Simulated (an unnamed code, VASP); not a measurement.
# SnP2: VASP beside the unnamed code

```
CELL_PARAMETERS angstrom
3.28782 0.00000 0.00000
-1.64391 2.84734 0.00000
0.00000 0.00000 13.72805
ATOMIC_POSITIONS crystal
Sn 0.33333 0.66667 0.25000
Sn 0.66667 0.33333 0.75000
P 0.33333 0.66667 0.54613
P 0.66667 0.33333 0.04613
P 0.33333 0.66667 0.95387
P 0.66667 0.33333 0.45387
```

Alike in both runs: task relaxation of cell and atoms; functional PBE; k mesh 12 × 12 × 4; occupations gaussian, width 0.1 eV; no spin polarisation.

```csv
,VASP,unnamed code
version,VASP 6.6.1,unnamed code
potentials or method,"VASP PAW PBE potentials, release 64 (Sn_d, P)","scalar-relativistic, plane waves, PAW"
plane-wave cutoff (eV),600,420
valence electrons in the cell,48,48
```

The unnamed code gave:

```
gap on the k mesh at the Fermi level, each at its own relaxed structure (eV)  : none
relaxed volume (Å³/atom)                                                      : 21.06
relaxed length of the cell vector where the two differ most in proportion (Å) : 13.449
```

Task: Estimate VASP's values.

Result: gap on the k mesh at the Fermi level, each at its own relaxed structure (eV): none; relaxed volume (Å³/atom): 21.06; relaxed length of the cell vector where the two differ most in proportion (Å): 13.467.

A gap of «none» marks a metal or a gap that the smearing closes.
